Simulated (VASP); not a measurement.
# CO2 (P4_2/mnm) in VASP: further runs

The runs below take CO2 through single point, with PBE+D3(BJ).

Everything below comes from runs of VASP 6.6.1. Logs are shortened: lines on timing, memory, paths and dates and some standing lists are left out, and cuts for length are marked.

## Step 1: The cell of the first run

Symmetry: P4_2/mnm, No. 136, tetragonal system. The conventional cell has a = 4.353 Å, b = 4.353 Å, c = 4.675 Å, α = 90.00°, β = 90.00°, γ = 90.00°. C (site symmetry mmm) has 2 O at 1.17 Å within 1.6 Å. Within 1.6 Å of O (site symmetry m2m) lie 1 C at 1.17 Å.

## Step 2: Single point, PBE+D3(BJ) (14.76 Å³/atom)

INCAR reads:

```
SYSTEM = CO2
ALGO = Normal
EDIFF = 1E-6
ENCUT = 520
GGA = PE
ISIF = 2
ISMEAR = 0
IVDW = 12
LASPH = .True.
LCHARG = .False.
LREAL = .False.
LWAVE = .False.
NBANDS = 25
NELM = 60
PREC = Accurate
SIGMA = 0.02
```

KPOINTS reads:

```
k-points
0
Gamma
  6 6 6
  0 0 0
```

POSCAR reads:

```
CO2
1.0
    4.3529903308      0.0000000000      0.0000000000
    0.0000000000      4.3529903308      0.0000000000
    0.0000000000      0.0000000000      4.6748135198
C O
2 4
Direct
    0.5000000000      0.5000000000      0.5000000000
    0.0000000000      0.0000000000      0.0000000000
    0.3101730725      0.6898269275      0.5000000000
    0.6898269275      0.3101730725      0.5000000000
    0.1898269275      0.1898269275      0.0000000000
    0.8101730725      0.8101730725      0.0000000000
```

Potentials or basis: VASP PAW PBE potentials, release 64 (C, O).

Launch:

```sh
$ cat potpaw_PBE.64/C/POTCAR potpaw_PBE.64/O/POTCAR > POTCAR
$ mpirun -np 1 vasp_std > vasp.out
```

OUTCAR:

```text
SYSTEM = CO2
   EDIFF = 1E-6
   ENCUT = 520
   GGA = PE
   ISIF = 2
   ISMEAR = 0
   IVDW = 12
   LASPH = .True.
   LREAL = .False.
   NELM = 60
   PREC = Accurate
 IVDW          = 12

 ion  position               nearest neighbor table
   1  0.500  0.500  0.500-   3 1.17   4 1.17
   2  0.000  0.000  0.000-   5 1.17   6 1.17
   3  0.310  0.690  0.500-   1 1.17
   4  0.690  0.310  0.500-   1 1.17
   5  0.190  0.190  0.000-   2 1.17
   6  0.810  0.810  0.000-   2 1.17

  LATTYP: Found a simple tetragonal cell.
 ALAT       =     4.3529903308
 C/A-ratio  =     1.0739315194

  Lattice vectors:

 A1 = (   4.3529903308,   0.0000000000,   0.0000000000)
 A2 = (   0.0000000000,   4.3529903308,   0.0000000000)
 A3 = (   0.0000000000,   0.0000000000,   4.6748135198)

Analysis of symmetry for initial positions (statically):
=====================================================================
 Subroutine PRICEL returns:
 Original cell was already a primitive cell.

 Routine SETGRP: Setting up the symmetry group for a
 simple tetragonal supercell.

 Subroutine GETGRP returns: Found 16 space group operations
 (whereof  8 operations were pure point group operations)
 out of a pool of 16 trial point group operations.

The static configuration has the point symmetry D_2h.
 The point group associated with its full space group is D_4h.

Analysis of symmetry for dynamics (positions and initial velocities):
=====================================================================
 Subroutine PRICEL returns:
 Original cell was already a primitive cell.

 Routine SETGRP: Setting up the symmetry group for a
 simple tetragonal supercell.

 Subroutine GETGRP returns: Found 16 space group operations
 (whereof  8 operations were pure point group operations)
 out of a pool of 16 trial point group operations.

The dynamic configuration has the point symmetry D_2h.
 The point group associated with its full space group is D_4h.

 Subroutine INISYM returns: Found 16 space group operations
 (whereof  8 operations are pure point group operations),
 and found     1 'primitive' translations

----------------------------------------------------------------------------------------

                                     Primitive cell

  volume of cell :      88.5808

  direct lattice vectors                    reciprocal lattice vectors
[... 96 lines left out ...]
   LREAL  =      F    real-space projection
   EDIFFG = 0.1E-04   stopping-criterion for IOM
   NSW    =      0    number of steps for IOM
   IBRION =     -1    ionic relax: 0-MD 1-quasi-New 2-CG
   NFREE  =      0    steps in history (QN), initial steepest desc. (CG)
   ISIF   =      2    stress and relaxation
   ISYM   =      2    0-nonsym 1-usesym 2-fastsym
   POTIM  = 0.5000    time-step for ionic-motion
   TEBEG  =    0.0;   TEEND  =   0.0 temperature during run
   PSTRESS=    0.0 pullay stress
   NELECT =      32.0000    total number of electrons
   NUPDOWN=      -1.0000    fix difference up-down
   EMIN   =  10.00;   EMAX   =-10.00  energy-range for DOS
   EFERMI =   0.00;   METHOD = LEGACY
   ISMEAR =     0;   SIGMA  =   0.02  broadening in eV -4-tet -1-fermi 0-gaus
   EFERMI_NEDOS =   21; number of points for ismear=-14 and -15
   IALGO  =     38    algorithm
   IMIX   =      4    mixing-type and parameters
     AMIX     =   0.40;   BMIX     =  1.00
     AMIX_MAG =   1.60;   BMIX_MAG =  1.00
  volume/ion in A,a.u.               =      14.76        99.63
  Fermi-wavevector in a.u.,A,eV,Ry     =   1.165946  2.203318 18.496154  1.359429
  Thomas-Fermi vector in A             =   2.302465
   LORBIT       =      0    0 simple, 1 ext, 2 COOP (PROOUT), +10 PAW based schemes
   GGA     = PE    functional components
   LHFCALC =     F    Hartree Fock is set to
   AEXX    =    0.0000 exact exchange contribution
   IVDW    =    12    specifies the selected vdW correction
   LEPSILON=     F    determine dielectric tensor
   LRPA    =     F    only Hartree local field effects (RPA)
 non-spin polarized calculation
 Gauss-broadening in eV      SIGMA  =   0.02
  energy-cutoff  :      520.00
  volume of cell :       88.58
 maximum number of plane-waves:      2416
   NGX = 17   NGY = 17   NGZ = 17

 number of electron      32.0000001 magnetization

 Free energy of the ion-electron system (eV)
  ---------------------------------------------------
  ext. energy  EPLUGINS =         0.00000000
  ---------------------------------------------------
  free energy    TOTEN  =       -46.02689367 eV

  energy without entropy =      -46.02689367  energy(sigma->0) =      -46.02689367

 E-fermi :  -3.3590     XC(G=0):  -7.8508

 val. band max:       -3.5098580178   @ k =   0.5000   0.5000   0.5000
 cond. band min:       3.0590600330   @ k =   0.0000   0.0000   0.0000
 fundamental gap:      6.5689180509
 Fermi energy:        -3.3589930984

 k-point     1 :       0.0000    0.0000    0.0000
  band No.  band energies     occupation
      1     -24.2277      2.00000
      2     -23.9723      2.00000
      3     -23.0455      2.00000
      4     -23.0455      2.00000
      5      -8.9693      2.00000
      6      -8.6455      2.00000
[... 661 lines left out ...]
     24       9.4848      0.00000
     25      11.5363      0.00000

 [... further k-points ...]

------------------------ aborting loop because EDIFF is reached ----------------------------------------

 Edisp (eV)   -0.41941

 E8    (eV) :    -0.1072

  FORCE on cell =-STRESS in cart. coord.  units (eV):
  Direction    XX          YY          ZZ          XY          YZ          ZX
  --------------------------------------------------------------------------------------
  -------------------------------------------------------------------------------------
  Total       1.58489     1.58489     0.13057     0.00000     0.00000     0.00000
  in kB      28.66620    28.66620     2.36161     0.00000     0.00000     0.00000
  external pressure =       19.90 kB  Pullay stress =        0.00 kB

 VOLUME and BASIS-vectors are now :
 -----------------------------------------------------------------------------
  energy-cutoff  :      520.00
  volume of cell :       88.58
      direct lattice vectors                 reciprocal lattice vectors
     4.352990331  0.000000000  0.000000000     0.229727136  0.000000000  0.000000000
     0.000000000  4.352990331  0.000000000     0.000000000  0.229727136  0.000000000
     0.000000000  0.000000000  4.674813520     0.000000000  0.000000000  0.213912276

 POSITION                                       TOTAL-FORCE (eV/Angst)
 -----------------------------------------------------------------------------------
      2.17650      2.17650      2.33741         0.000000      0.000000      0.000000
      0.00000      0.00000      0.00000         0.000000      0.000000      0.000000
      1.35018      3.00281      2.33741        -0.451158      0.451158      0.000000
      3.00281      1.35018      2.33741         0.451158     -0.451158     -0.000000
      0.82631      0.82631      0.00000         0.451158      0.451158      0.000000
      3.52668      3.52668      0.00000        -0.451158     -0.451158     -0.000000
 -----------------------------------------------------------------------------------
    total drift:                                0.000000      0.000000     -0.000000

  FREE ENERGIE OF THE ION-ELECTRON SYSTEM (eV)
  ---------------------------------------------------
  free  energy   TOTEN  =       -46.4463025352 eV

  energy  without entropy=      -46.4463025352  energy(sigma->0) =      -46.44630254
```

stdout:

```text
POSCAR found type information on POSCAR C O
 POSCAR found :  2 types and       6 ions
 scaLAPACK will be used
 LDA part: xc-table for (Slater+PW92), standard interpolation
 POSCAR, INCAR and KPOINTS ok, starting setup
 FFT: planning ... GRIDC
 FFT: planning ... GRID_SOFT
 FFT: planning ... GRID
 WAVECAR not read
 entering main loop
```

Run time: 85 s. Hardware: 1 thread of Intel Xeon 8259CL, shared host; peak memory 0.23 GiB.

Results:

* Free energy: -46.4463 eV
* Pressure: 2.0 GPa
* Largest force: 0.638 eV/Å
* Band gap on the k mesh: 6.57 eV (least direct gap 6.95 eV)
* Dispersion energy per atom: -0.070 eV

Forces on the atoms (eV/Å):
```
C    0.000  0.000  0.000
C    0.000  0.000  0.000
O   -0.451  0.451  0.000
O    0.451 -0.451  0.000
O    0.451  0.451  0.000
O   -0.451 -0.451  0.000
```

Stress tensor (GPa, compression positive):
```
2.87 0.00 0.00
0.00 2.87 0.00
0.00 0.00 0.24
```

## Step 3: Single point, PBE+D3(BJ) (15.23 Å³/atom)

This run uses another cell than the first one, of 15.23 Å³/atom.

INCAR reads:

```
SYSTEM = CO2
ALGO = Normal
EDIFF = 1E-6
ENCUT = 520
GGA = PE
ISIF = 2
ISMEAR = 0
IVDW = 12
LASPH = .TRUE.
LCHARG = .TRUE.
LELF = .TRUE.
LREAL = .FALSE.
LVHAR = .TRUE.
LWAVE = .FALSE.
NBANDS = 25
NELM = 60
PREC = Accurate
SIGMA = 0.02
```

KPOINTS reads:

```
k-points
0
G
  6 6 6
  0 0 0
```

POSCAR reads:

```
CO2
1.0
    4.3917512404      0.0000000000      0.0000000000
    0.0000000000      4.3917512404      0.0000000000
    0.0000000000      0.0000000000      4.7392335542
C O
2 4
Direct
    0.5000000000      0.5000000000      0.5000000000
    0.0000000000      0.0000000000      0.0000000000
    0.3118058048      0.6881941952      0.5000000000
    0.6881941952      0.3118058048      0.5000000000
    0.1881941952      0.1881941952      0.0000000000
    0.8118058048      0.8118058048      0.0000000000
```

Potentials or basis: VASP PAW PBE potentials, release 64 (C, O).

Launch:

```sh
$ cat potpaw_PBE.64/C/POTCAR potpaw_PBE.64/O/POTCAR > POTCAR
$ mpirun -np 1 vasp_std > vasp.out
```

Wall time 2 min (1 thread of Intel Xeon 8259CL, shared host); peak memory 0.25 GiB.

The run converged. Its results:

* Free energy: -46.4527 eV
* Pressure: 1.7 GPa
* Largest force: 0.635 eV/Å
* Band gap on the k mesh: 6.55 eV (least direct gap 6.91 eV)
* Dispersion energy per atom: -0.067 eV

Forces in eV/Å, atoms in the order of the input:
```
C    0.000  0.000  0.000
C    0.000  0.000  0.000
O   -0.449  0.449  0.000
O    0.449 -0.449  0.000
O    0.449  0.449  0.000
O   -0.449 -0.449  0.000
```

Stress tensor (GPa, compression positive):
```
 2.54  0.00  0.00
 0.00  2.54  0.00
 0.00  0.00 -0.04
```

Levels at points of the mesh, in eV from the valence-band top:
| k point | band 13 | band 14 | band 15 | band 16 | band 17 | band 18 | band 19 | band 20 |
| --- | --- | --- | --- | --- | --- | --- | --- | --- |
| (0.00, 0.00, 0.00) | -1.11 | -0.38 | -0.36 | -0.36 | 6.55 | 7.66 | 8.07 | 8.07 |
| (0.50, 0.00, 0.00) | -0.40 | -0.40 | -0.37 | -0.37 | 8.17 | 8.17 | 8.26 | 8.26 |
| (0.50, 0.50, 0.00) | -0.51 | -0.51 | 0.00 | 0.00 | 8.30 | 8.30 | 8.35 | 8.35 |
| (0.00, 0.00, 0.50) | -0.76 | -0.76 | -0.37 | -0.37 | 7.94 | 7.94 | 8.17 | 8.17 |
| (0.50, 0.00, 0.50) | -0.70 | -0.70 | -0.19 | -0.19 | 8.03 | 8.03 | 8.50 | 8.50 |
| (0.50, 0.50, 0.50) | -0.40 | -0.40 | 0.00 | 0.00 | 7.82 | 7.82 | 8.36 | 8.36 |

A k mesh can miss the band edges.

## Step 4: Single point, PBE+D3(BJ)

This run uses another cell than the first one, of 15.71 Å³/atom.

INCAR reads:

```
SYSTEM = CO2
PREC = Accurate ; ENCUT = 520
EDIFF = 1E-6 ; ISMEAR = 0
SIGMA = 0.02 ; LREAL = .FALSE.
LASPH = .TRUE. ; NELM = 60
ALGO = Normal ; ISIF = 2
LWAVE = .FALSE. ; LCHARG = .FALSE.
GGA = PE ; IVDW = 12
NBANDS = 25
```

KPOINTS reads:

```
Automatic mesh
0
G
  6 6 6
  0 0 0
```

POSCAR reads:

```
CO2
1.0
    4.4266926920      0.0000000000      0.0000000000
    0.0000000000      4.4266926920      0.0000000000
    0.0000000000      0.0000000000      4.8089813793
C O
2 4
Direct
    0.5000000000      0.5000000000      0.5000000000
    0.0000000000      0.0000000000      0.0000000000
    0.3132525035      0.6867474965      0.5000000000
    0.6867474965      0.3132525035      0.5000000000
    0.1867474965      0.1867474965      0.0000000000
    0.8132525035      0.8132525035      0.0000000000
```

Launch:

```sh
$ cat potpaw_PBE.64/C/POTCAR potpaw_PBE.64/O/POTCAR > POTCAR
$ mpirun -np 1 vasp_std > vasp.out
```

Run time: 2 min. Hardware: 1 thread of Intel Xeon 8259CL, shared host; peak memory 0.24 GiB.

Results (log left out):

| Item | Value |
| --- | --- |
| Free energy | -46.4550 eV |
| Pressure | 1.4 GPa |
| Largest force | 0.632 eV/Å |
| Band gap on the k mesh | 6.53 eV (least direct gap 6.87 eV) |
| Dispersion energy per atom | -0.065 eV |

Forces in eV/Å, atoms in the order of the input:
```
C    0.000  0.000  0.000
C    0.000  0.000  0.000
O   -0.447  0.447  0.000
O    0.447 -0.447  0.000
O    0.447  0.447  0.000
O   -0.447 -0.447  0.000
```

Stress tensor (GPa, compression positive):
```
 2.27  0.00  0.00
 0.00  2.27  0.00
 0.00  0.00 -0.26
```

Levels at points of the mesh, in eV from the valence-band top:
| k point | band 13 | band 14 | band 15 | band 16 | band 17 | band 18 | band 19 | band 20 |
| --- | --- | --- | --- | --- | --- | --- | --- | --- |
| (0.00, 0.00, 0.00) | -1.05 | -0.36 | -0.34 | -0.34 | 6.53 | 7.70 | 8.09 | 8.09 |
| (0.50, 0.00, 0.00) | -0.38 | -0.38 | -0.36 | -0.36 | 8.18 | 8.18 | 8.28 | 8.28 |
| (0.50, 0.50, 0.00) | -0.48 | -0.48 | 0.00 | 0.00 | 8.30 | 8.30 | 8.36 | 8.36 |
| (0.00, 0.00, 0.50) | -0.71 | -0.71 | -0.35 | -0.35 | 7.94 | 7.94 | 8.18 | 8.18 |
| (0.50, 0.00, 0.50) | -0.65 | -0.65 | -0.18 | -0.18 | 8.06 | 8.06 | 8.49 | 8.49 |
| (0.50, 0.50, 0.50) | -0.39 | -0.39 | 0.00 | 0.00 | 7.85 | 7.85 | 8.37 | 8.37 |

## Step 5: Overview

```csv
cell,gap on the mesh (eV),pressure (GPa),largest force (eV/Å)
"a = 4.353, b = 4.353, c = 4.675 Å, 6 atoms, atomic positions A",6.57,2.0,0.64
"a = 4.392, b = 4.392, c = 4.739 Å, 6 atoms, atomic positions B",6.55,1.7,0.64
"a = 4.427, b = 4.427, c = 4.809 Å, 6 atoms, atomic positions C",6.53,1.4,0.63
```

Alike in all rows: task single point; level PBE+D3(BJ); potentials or basis VASP PAW PBE potentials, release 64 (C, O); no spin polarisation; k mesh 6 × 6 × 6; cutoff (eV) 520; smearing gaussian 0.02 eV.

Total energies depend on the potentials used, so only differences within one code and one set of settings carry meaning.
